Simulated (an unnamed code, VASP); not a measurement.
# MgO: VASP beside the unnamed code

The input INCAR:

```
SYSTEM = MgO
PREC     = Accurate       ! precision mode
ENCUT    = 600            ! plane-wave cutoff, eV
EDIFF    = 1E-6           ! SCF threshold, eV
ISMEAR   = 0              ! smearing method
SIGMA    = 0.05           ! smearing width, eV
LREAL    = .False.        ! projectors in reciprocal space
LASPH    = .True.         ! aspherical terms in the spheres
NELM     = 120            ! most SCF steps
ALGO     = Normal         ! electronic algorithm
ISIF     = 2              ! what is computed and relaxed
LWAVE    = .False.        ! write WAVECAR
LCHARG   = .True.         ! write CHGCAR
GGA      = PE             ! functional
LELF     = .True.         ! ELF
LVHAR    = .True.       
NBANDS   = 16             ! bands
GGA_COMPAT= .False.
```

The input KPOINTS:

```
Automatic mesh
0
Gamma
  9 9 6
  0 0 0
```

Contents of POSCAR:

```
MgO
1.0
    3.4329000000      0.0000000000      0.0000000000
   -1.7164500000      2.9729786087      0.0000000000
    0.0000000000      0.0000000000      4.2386600512
Mg O
2 2
Direct
    0.6666666667      0.3333333333      0.7500000000
    0.3333333333      0.6666666667      0.2500000000
    0.6666666667      0.3333333333      0.2500000000
    0.3333333333      0.6666666667      0.7500000000
```

Input for the unnamed code:

```yaml
crystal:
  lattice:
    - [3.4329, 0.0, 0.0]
    - [-1.71645, 2.9729786087, 0.0]
    - [0.0, 0.0, 4.2386600512]
  atoms:
    - { symbol: Mg, position: [0.6666666667, 0.3333333333, 0.75] }
    - { symbol: Mg, position: [0.3333333333, 0.6666666667, 0.25] }
    - { symbol: O, position: [0.6666666667, 0.3333333333, 0.25] }
    - { symbol: O, position: [0.3333333333, 0.6666666667, 0.75] }
basis:
  ecutwfc: 520.0
kpoints:
  mp_grid: { grid: [9, 9, 6] }
hamiltonian:
  xc: pbe
scf:
  occupations: { method: gaussian, width: 0.05 }
output:
  forces: true
  stress: true
  eigenvalues: true
```

Alike in both runs: task single point; functional PBE; k mesh 9 × 9 × 6; occupations gaussian, width 0.05 eV; no spin polarisation.

|  | VASP | unnamed code |
| --- | --- | --- |
| version | VASP 6.6.1 | unnamed code |
| potentials or method | VASP PAW PBE potentials, release 64 (Mg, O) | scalar-relativistic, plane waves, PAW |
| plane-wave cutoff (eV) | 600 | 520 |
| valence electrons in the cell | 16 | 32 |

|  | VASP | unnamed code | unnamed code less VASP |
| --- | --- | --- | --- |
| gap on the k mesh at the Fermi level (eV) | 3.49 | 3.51 | +0.017 |
| least direct gap on the mesh (eV) | 3.49 | 3.51 | +0.017 |
| pressure (GPa) | 6.3 | 7.0 | +0.70 |
| traceless stress, the component that is largest in VASP (GPa) | -3.18 | -3.04 | +0.147 |

With one functional, cell and mesh, what is left measures potentials, basis and numerics. VASP's potentials hold 16 valence electrons a cell and the unnamed code's 32, so a difference there can come from the potentials and not from the codes.

How long it took:

|  | VASP | unnamed code |
| --- | --- | --- |
| wall time | not given | 2.6 s |
| run on | 1 core | 1 thread |
| processor | Intel Xeon 8259CL | Arm Neoverse V2 |
| launch command | `mpirun -np 1 vasp_std > vasp.out` | `dft run input.yaml --threads 1 --pin off --max-ram 2048MiB --backend cpu --events-out ev --progress --plain --runs-dir out` |

Each run was timed once on a host shared with other jobs, which can slow it. A run may also have computed things that aren't shown. The unnamed code was a development build.
